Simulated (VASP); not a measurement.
# BaAg2F6 (P1) in VASP: single point with PBE

Aim: the single point of BaAg2F6 with PBE.

All numbers are computed with VASP 6.6.1; they aren't measurements. Logs are shortened: lines on timing, memory, paths and dates and some standing lists are left out, and cuts for length are marked.

## 1. The cell of the first run

The typed cell holds 9 atoms: a = 6.086 Å, b = 6.138 Å, c = 6.167 Å, α = 61.38°, β = 60.49°, γ = 60.57°.

## 2. Single point, PBE

INCAR

```
PREC = Accurate ; ENCUT = 700
EDIFF = 1E-6 ; ISMEAR = 0
SIGMA = 0.2 ; LREAL = False
LASPH = True ; NELM = 120
ALGO = Normal ; ISIF = 2
LWAVE = False ; LCHARG = True
GGA = PE ; LELF = True
LVHAR = True ; NBANDS = 55
GGA_COMPAT = False
```

KPOINTS

```
Automatic mesh
0
Gamma
  4 4 4
```

POSCAR

```
BaAg2F6
1.0
    6.0864713000      0.0000000000      0.0000000000
    3.0157749000      5.3454666000      0.0000000000
    3.0373115000      1.6781775000      5.0977786000
Ba Ag F
1 2 6
Direct
    0.4914850000      0.4796360000      0.5202460000
    0.2484690000      0.2513220000      0.2498750000
    0.7522360000      0.7496600000      0.7485620000
    0.5420080000      0.0610680000      0.4290690000
    0.9266330000      0.4637100000      0.1013960000
    0.4694190000      0.5573190000      0.9261100000
    0.4900610000      0.0447050000      0.9516000000
    0.0600720000      0.9164440000      0.5464290000
    0.0196190000      0.4761360000      0.5267120000
```

Potentials or basis: VASP PAW PBE potentials, release 64 (Ba_sv, Ag_sv_GW, F).

Started as:

```
$ cat potpaw_PBE.64/Ba_sv/POTCAR potpaw_PBE.64/Ag_sv_GW/POTCAR potpaw_PBE.64/F/POTCAR > POTCAR
$ mpirun -np 1 vasp_std > vasp.out
```

OUTCAR:

```text
PREC = Accurate
   ENCUT = 700
   EDIFF = 1E-6
   ISMEAR = 0
   LREAL = False
   LASPH = True
   NELM = 120
   ISIF = 2
   GGA = PE

 ion  position               nearest neighbor table
   1  0.491  0.480  0.520-   5 2.64   8 2.68   6 2.69   7 2.72   4 2.73   9 2.86   9 3.22   2 3.69
                             3 3.69   3 3.71
   2  0.248  0.251  0.250-   4 2.11   5 2.12   9 2.19   7 2.21   1 3.69
   3  0.752  0.750  0.749-   6 2.11   8 2.12   9 2.16   7 2.18   1 3.69   1 3.71
   4  0.542  0.061  0.429-   2 2.11   1 2.73
   5  0.927  0.464  0.101-   2 2.12   1 2.64
   6  0.469  0.557  0.926-   3 2.11   1 2.69
   7  0.490  0.045  0.952-   3 2.18   2 2.21   1 2.72
   8  0.060  0.916  0.546-   3 2.12   1 2.68
   9  0.020  0.476  0.527-   3 2.16   2 2.19   1 2.86   1 3.22

  LATTYP: Found a triclinic cell.
 ALAT       =    10.5852273928
 B/A-ratio  =     0.5749967454
 C/A-ratio  =     0.5932677642
 COS(alpha) =     0.0034294636
 COS(beta)  =     0.3013134626
 COS(gamma) =     0.8619354560

  Lattice vectors:

 A1 = (  -9.1237828000,  -1.6781775000,  -5.0977786000)
 A2 = (  -6.0864713000,   0.0000000000,   0.0000000000)
 A3 = (  -0.0215366000,   3.6672891000,  -5.0977786000)

Analysis of symmetry for initial positions (statically):
=====================================================================
 Subroutine PRICEL returns:
 Original cell was already a primitive cell.

 Routine SETGRP: Setting up the symmetry group for a
 triclinic supercell.

 Subroutine GETGRP returns: Found  1 space group operations
 (whereof  1 operations were pure point group operations)
 out of a pool of  2 trial point group operations.

The static configuration has the point symmetry C_1 .

Analysis of symmetry for dynamics (positions and initial velocities):
=====================================================================
 Subroutine PRICEL returns:
 Original cell was already a primitive cell.

 Routine SETGRP: Setting up the symmetry group for a
 triclinic supercell.

 Subroutine GETGRP returns: Found  1 space group operations
 (whereof  1 operations were pure point group operations)
 out of a pool of  2 trial point group operations.

The dynamic configuration has the point symmetry C_1 .

 Subroutine INISYM returns: Found  1 space group operations
 (whereof  1 operations are pure point group operations),
 and found     1 'primitive' translations

----------------------------------------------------------------------------------------

                                     Primitive cell

  volume of cell :     165.8564

  direct lattice vectors                    reciprocal lattice vectors
     6.086471300  0.000000000  0.000000000     0.164298811 -0.092693168 -0.067376618
     3.015774900  5.345466600  0.000000000     0.000000000  0.187074408 -0.061584484
     3.037311500  1.678177500  5.097778600     0.000000000  0.000000000  0.196163874

  length of vectors
     6.086471300  6.137500421  6.166756645     0.200314082  0.196950458  0.196163874

  position of ions in fractional coordinates (direct lattice)
     0.491485000  0.479636000  0.520246000
     0.248469000  0.251322000  0.249875000
     0.752236000  0.749660000  0.748562000
     0.542008000  0.061068000  0.429069000
     0.926633000  0.463710000  0.101396000
     0.469419000  0.557319000  0.926110000
     0.490061000  0.044705000  0.951600000
     0.060072000  0.916444000  0.546429000
     0.019619000  0.476136000  0.526712000

  ion indices of the primitive-cell ions
   primitive index   ion index
                 1           1
                 2           2
                 3           3
                 4           4
                 5           5
                 6           6
                 7           7
                 8           8
                 9           9

----------------------------------------------------------------------------------------

 KPOINTS: Automatic mesh

Automatic generation of k-mesh.
 Grid dimensions read from file:
 generate k-points for:    4    4    4

 Generating k-lattice:

  Cartesian coordinates                     Fractional coordinates (reciprocal lattice)
     0.041074703 -0.023173292 -0.016844154     0.250000000  0.000000000  0.000000000
     0.000000000  0.046768602 -0.015396121     0.000000000  0.250000000  0.000000000
     0.000000000  0.000000000  0.049040969     0.000000000  0.000000000  0.250000000

  Length of vectors
     0.050078520  0.049237614  0.049040969

  Shift w.r.t. Gamma in fractional coordinates (k-lattice)
     0.000000000  0.000000000  0.000000000

 Subroutine IBZKPT returns following result:
 ===========================================

 Found     36 irreducible k-points:

 Following reciprocal coordinates:
            Coordinates               Weight
  0.000000  0.000000  0.000000      1.000000
  0.250000 -0.000000  0.000000      2.000000
  0.500000 -0.000000  0.000000      1.000000
  0.000000  0.250000 -0.000000      2.000000
  0.250000  0.250000  0.000000      2.000000
  0.500000  0.250000  0.000000      2.000000
[... 16 lines left out ...]
  0.000000 -0.250000  0.250000      2.000000
  0.250000 -0.250000  0.250000      2.000000
 [... further k-points ...]
   k-points           NKPTS =     36   k-points in BZ     NKDIM =     36   number of bands    NBANDS=     55
   number of dos      NEDOS =    301   number of ions     NIONS =      9
   total plane-waves  NPLWV = 157464
   dimension x,y,z NGX =    54 NGY =   54 NGZ =   54
   dimension x,y,z NGXF=   108 NGYF=  108 NGZF=  108
   ions per type =               1   2   6
   NGX,Y,Z   is equivalent  to a cutoff of  14.75, 14.63, 14.56 a.u.
   NGXF,Y,Z  is equivalent  to a cutoff of  29.50, 29.25, 29.12 a.u.
 SYSTEM =  unknown system
   PREC   = accura    normal or accurate (medium, high low for compatibility)
   ISTART =      0    job   : 0-new  1-cont  2-samecut
   ICHARG =      2    charge: 1-file 2-atom 10-const
   ISPIN  =      1    spin polarized calculation?
   LNONCOLLINEAR =      F non collinear calculations
   LSORBIT =      F    spin-orbit coupling
   LASPH  =      T    aspherical Exc in radial PAW
   ENCUT  =  700.0 eV  51.45 Ry    7.17 a.u.  13.13 13.24 13.30*2*pi/ulx,y,z
   NELM   =    120;   NELMIN=  2; NELMDL= -5     # of ELM steps
   EDIFF  = 0.1E-05   stopping-criterion for ELM
   LREAL  =      F    real-space projection
   EDIFFG = 0.1E-04   stopping-criterion for IOM
   NSW    =      0    number of steps for IOM
   IBRION =     -1    ionic relax: 0-MD 1-quasi-New 2-CG
   NFREE  =      0    steps in history (QN), initial steepest desc. (CG)
   ISIF   =      2    stress and relaxation
   ISYM   =      2    0-nonsym 1-usesym 2-fastsym
   POTIM  = 0.5000    time-step for ionic-motion
   TEBEG  =    0.0;   TEEND  =   0.0 temperature during run
   PSTRESS=    0.0 pullay stress
   NELECT =      90.0000    total number of electrons
   NUPDOWN=      -1.0000    fix difference up-down
   EMIN   =  10.00;   EMAX   =-10.00  energy-range for DOS
   EFERMI =   0.00;   METHOD = LEGACY
   ISMEAR =     0;   SIGMA  =   0.20  broadening in eV -4-tet -1-fermi 0-gaus
   EFERMI_NEDOS =   21; number of points for ismear=-14 and -15
   IALGO  =     38    algorithm
   IMIX   =      4    mixing-type and parameters
     AMIX     =   0.40;   BMIX     =  1.00
     AMIX_MAG =   1.60;   BMIX_MAG =  1.00
  volume/ion in A,a.u.               =      18.43       124.36
  Fermi-wavevector in a.u.,A,eV,Ry     =   1.335298  2.523348 24.259479  1.783021
  Thomas-Fermi vector in A             =   2.464013
   LORBIT       =      0    0 simple, 1 ext, 2 COOP (PROOUT), +10 PAW based schemes
   GGA     = PE    functional components
   LHFCALC =     F    Hartree Fock is set to
   AEXX    =    0.0000 exact exchange contribution
   IVDW    =     0    specifies the selected vdW correction
   LEPSILON=     F    determine dielectric tensor
   LRPA    =     F    only Hartree local field effects (RPA)
 non-spin polarized calculation
 Gauss-broadening in eV      SIGMA  =   0.20
  energy-cutoff  :      700.00
  volume of cell :      165.86
 maximum number of plane-waves:      7036
 NGX is ok and might be reduce to    54

 number of electron      90.0000002 magnetization

 Free energy of the ion-electron system (eV)
  ---------------------------------------------------
  ext. energy  EPLUGINS =         0.00000000
  ---------------------------------------------------
  free energy    TOTEN  =       -32.37005651 eV

  energy without entropy =      -32.32808876  energy(sigma->0) =      -32.34907264

 E-fermi :  -0.2803     XC(G=0):  -8.6618

 val. band max:       -0.3706622801   @ k =   0.5000  -0.2500   0.2500
 cond. band min:      -0.2647825477   @ k =   0.5000  -0.2500   0.2500
 fundamental gap:      0.1058797324
 Fermi energy:        -0.2803318964

 k-point     1 :       0.0000    0.0000    0.0000
  band No.  band energies     occupation
      1     -90.9443      2.00000
      2     -90.9019      2.00000
      3     -54.5612      2.00000
      4     -54.5243      2.00000
      5     -54.4852      2.00000
      6     -54.4049      2.00000
[... 47 lines left out ...]
     54       8.9505      0.00000
     55      10.3114      0.00000

 k-point     2 :       0.2500   -0.0000    0.0000
  band No.  band energies     occupation
      1     -90.9443      2.00000
      2     -90.9019      2.00000
      3     -54.5612      2.00000
      4     -54.5243      2.00000
      5     -54.4852      2.00000
      6     -54.4049      2.00000
[... 47 lines left out ...]
     54       8.7070      0.00000
     55       9.3740      0.00000
[... 1216 lines left out ...]
     54       8.2117      0.00000
     55       8.6848      0.00000

 k-point    24 :       0.2500   -0.2500    0.2500
  band No.  band energies     occupation
      1     -90.9443      2.00000
      2     -90.9019      2.00000
      3     -54.5612      2.00000
      4     -54.5243      2.00000
      5     -54.4852      2.00000
      6     -54.4049      2.00000
[... 47 lines left out ...]
     54       8.1925      0.00000
     55       8.7658      0.00000

 [... further k-points ...]

------------------------ aborting loop because EDIFF is reached ----------------------------------------

  FORCE on cell =-STRESS in cart. coord.  units (eV):
  Direction    XX          YY          ZZ          XY          YZ          ZX
  --------------------------------------------------------------------------------------
  -------------------------------------------------------------------------------------
  Total        0.0869277      0.0823280     -0.0021055     -0.0206014      0.0966046     -0.0317049
  in kB        0.8397242      0.7952910     -0.0203388     -0.1990104      0.9332029     -0.3062700
  external PRESSURE =       0.5382255 kB  Pullay stress =       0.0000000 kB

 VOLUME and BASIS-vectors are now :
 -----------------------------------------------------------------------------
  energy-cutoff  :      700.00
  volume of cell :      165.86
      direct lattice vectors                 reciprocal lattice vectors
     6.086471300  0.000000000  0.000000000     0.164298811 -0.092693168 -0.067376618
     3.015774900  5.345466600  0.000000000     0.000000000  0.187074408 -0.061584484
     3.037311500  1.678177500  5.097778600     0.000000000  0.000000000  0.196163874

 POSITION                                       TOTAL-FORCE (eV/Angst)
 -----------------------------------------------------------------------------------
      6.01803      3.43694      2.65210         0.008267      0.023690     -0.021534
      3.02918      1.76277      1.27381        -0.006738     -0.016804     -0.014333
      9.11288      5.26350      3.81600        -0.003496      0.015703      0.013899
      4.78630      1.04649      2.18730         0.014259     -0.065385      0.021336
      7.34634      2.64891      0.51689         0.007644     -0.004588     -0.091685
      7.35074      4.53331      4.72110        -0.004788      0.002873      0.076957
      6.00787      1.83592      4.85105        -0.001070     -0.022181      0.047261
      4.78909      5.81583      2.78557         0.005881      0.075241     -0.028476
      3.15512      3.42909      2.68506        -0.019960     -0.008549     -0.003425
 -----------------------------------------------------------------------------------
    total drift:                               -0.000758      0.000255      0.000114

  FREE ENERGIE OF THE ION-ELECTRON SYSTEM (eV)
  ---------------------------------------------------
  free  energy   TOTEN  =       -32.3700565145 eV

  energy  without entropy=      -32.3280887606  energy(sigma->0) =      -32.34907264
```

It took 11 min on 1 thread of Intel Xeon Platinum 8488C (Sapphire Rapids), shared host; peak memory 0.73 GiB.

What came out:

| Item | Value |
| --- | --- |
| Free energy | -32.3701 eV |
| Pressure | 0.1 GPa |
| Largest force | 0.092 eV/Å |
| Band gap on the k mesh | zero (bands 45 and 46 overlap by 0.65 eV) |

Forces in eV/Å, atoms in the order of the input:
```
Ba   0.008  0.024 -0.022
Ag  -0.007 -0.017 -0.014
Ag  -0.003  0.016  0.014
F    0.014 -0.065  0.021
F    0.008 -0.005 -0.092
F   -0.005  0.003  0.077
F   -0.001 -0.022  0.047
F    0.006  0.075 -0.028
F   -0.020 -0.009 -0.003
```

Levels at points of the mesh, in eV from the Fermi level:
```csv
k point,band 41,band 42,band 43,band 44,band 45,band 46,band 47,band 48,band 49,band 50
"(0.00, 0.00, 0.00)",-1.96,-1.43,-1.39,-1.24,0.36,0.61,3.29,6.11,6.18,6.20
"(0.50, 0.00, 0.00)",-1.71,-1.65,-0.89,-0.85,-0.33,-0.24,5.04,5.65,6.31,6.76
"(0.00, 0.50, 0.00)",-1.69,-1.67,-0.89,-0.86,-0.37,-0.25,5.02,5.57,6.37,6.49
"(0.50, 0.50, 0.00)",-1.64,-1.56,-1.43,-1.18,-0.61,0.58,5.71,6.10,6.16,7.33
"(0.00, 0.00, 0.50)",-1.72,-1.65,-0.89,-0.85,-0.36,-0.26,5.05,5.56,6.31,6.58
"(0.50, 0.00, 0.50)",-1.64,-1.52,-1.48,-1.20,-0.59,0.59,5.70,6.11,6.18,7.36
"(0.00, 0.50, 0.50)",-1.66,-1.54,-1.42,-1.28,-0.62,0.54,5.77,5.95,6.09,6.91
"(0.50, 0.50, 0.50)",-1.69,-1.66,-0.89,-0.84,-0.38,-0.29,4.96,5.65,6.43,6.48
```

Caveat: spin-orbit coupling is left out, which moves the levels of the heavy elements.

The gap in the log of VASP goes by the Fermi energy; the results here count the filled bands.